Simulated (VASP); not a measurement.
**Al3Cu: single point with r2SCAN**

Crystal: Al3Cu.

```
CELL_PARAMETERS angstrom
2.76497 0.00000 0.00000
0.00000 2.76497 0.00000
0.00000 0.00000 7.74370
ATOMIC_POSITIONS crystal
Al 0.00000 0.00000 0.50000
Al 0.50000 0.50000 0.22367
Al 0.50000 0.50000 0.77633
Cu 0.00000 0.00000 0.00000
```

This cell differs from its parent crystal: uniaxial strain along c: +2.0 %, then relaxed in part.

| Quantity | Value |
| --- | --- |
| Program | VASP 6.6.1 |
| Task | single point |
| Functional | r2SCAN |
| Potentials or basis | VASP PAW PBE potentials, release 64 (Al, Cu) |
| Cutoff | 520 eV |
| k mesh | 18 × 18 × 8 |
| Occupations | gaussian, width 0.1 eV |
| Spin | no spin polarisation |
| Dipole correction | no |
| Further INCAR settings | ALGO = Normal; EDIFF = 1e-07; NBANDS = 18 |

- Pressure: -1.6 GPa
- Largest force: 0.020 eV/Å
- Band gap on the k mesh: zero (bands 10 and 11 overlap by 5.83 eV)

Forces on the atoms (eV/Å):
```
Al   0.000  0.000  0.000
Al   0.000  0.000  0.020
Al   0.000  0.000 -0.020
Cu   0.000  0.000  0.000
```

Stress tensor (GPa, compression positive):
```
-0.19  0.00  0.00
 0.00 -0.19  0.00
 0.00  0.00 -4.40
```

Levels at points of the mesh, in eV from the Fermi level:
| k point | band 8 | band 9 | band 10 | band 11 | band 12 | band 13 |
| --- | --- | --- | --- | --- | --- | --- |
| (0.00, 0.00, 0.00) | -3.31 | -2.28 | 0.19 | 6.78 | 7.37 | 7.37 |
| (0.50, 0.00, 0.00) | -3.79 | -3.61 | -2.52 | -1.90 | 2.53 | 3.80 |
| (0.50, 0.50, 0.00) | -0.39 | -0.23 | 0.19 | 0.19 | 0.46 | 0.46 |
| (0.00, 0.00, 0.50) | -3.71 | -3.31 | 3.77 | 5.36 | 6.78 | 7.91 |
| (0.50, 0.00, 0.50) | -3.61 | -2.76 | -1.20 | -1.16 | 0.01 | 0.72 |
| (0.50, 0.50, 0.50) | -1.74 | -1.74 | -0.42 | -0.41 | 0.72 | 2.00 |

Wall time 8.1 min on 1 thread of Intel(R) Xeon(R) 6975P-C (Granite Rapids), on a shared host, peak memory 0.4 GiB.

Caveat: the cell differs from its parent crystal (uniaxial strain along c: +2.0 %, then relaxed in part); the PAW data sets were made with another functional, which shifts forces and pressure a little.
